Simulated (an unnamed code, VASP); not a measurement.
**One calculation of Sc, two programs**

File INCAR:

```
ALGO = Fast ; EDIFF = 1E-6
EDIFFG = -0.04 ; ENCUT = 600
GGA = PE ; IBRION = 2
ISIF = 3 ; ISMEAR = 0
LASPH = True ; LCHARG = False
LREAL = False ; LWAVE = False
NELM = 60 ; NSW = 90
PREC = Accurate ; SIGMA = 0.1
```

The input KPOINTS:

```
k-points
0
Gamma
  6 6 6
```

File POSCAR:

```
Sc
1.0
    5.4761195413      0.0000000000      0.0000000000
   -2.7380597707      4.7424586369      0.0000000000
    0.0000000000      0.0000000000      3.3570993710
Sc
3
Direct
    0.0000000000      0.0000000000      0.0000000000
    0.3333333333      0.6666666667      0.5000000000
    0.6666666667      0.3333333333      0.5000000000
```

Input for the unnamed code:

```yaml
crystal:
  lattice:
    - [5.4761195413, 0.0, 0.0]
    - [-2.7380597707, 4.7424586369, 0.0]
    - [0.0, 0.0, 3.357099371]
  atoms:
    - { symbol: Sc, position: [0.0, 0.0, 0.0] }
    - { symbol: Sc, position: [0.3333333333, 0.6666666667, 0.5] }
    - { symbol: Sc, position: [0.6666666667, 0.3333333333, 0.5] }
basis:
  ecutwfc: 420
kpoints:
  mp_grid: { grid: [6, 6, 6] }
hamiltonian:
  xc: pbe
scf:
  occupations: { method: gaussian, width: 0.1 }
  lower_state_search: "off"
output:
  forces: true
  stress: true
  eigenvalues: true
relax:
  adjacent_minimum: "off"
  f_tol: 0.04
  max_steps: 70
  cell: { stress_tol: 0.4 }
```

Alike in both runs: task relaxation of cell and atoms; functional PBE; k mesh 6 × 6 × 6; occupations gaussian, width 0.1 eV; no spin polarisation.

|  | VASP | unnamed code |
| --- | --- | --- |
| version | VASP 6.6.1 | unnamed code |
| potentials or method | VASP PAW PBE potentials, release 64 (Sc_sv), cutoff 600 eV | scalar-relativistic, plane waves, PAW |
| valence electrons in the cell | 33 | 33 |

```tsv
	VASP	unnamed code	unnamed code less VASP
gap on the k mesh at the Fermi level, each at its own relaxed structure (eV)	none	none	-
relaxed volume (Å³/atom)	24.51	24.50	-0.005
relaxed cell length with the largest relative difference (Å)	3.230	3.230	-0.0004
```

A gap of «none» marks a metal or a gap that the smearing closes.

Noted on VASP's run: the volume moved by over 15 %.
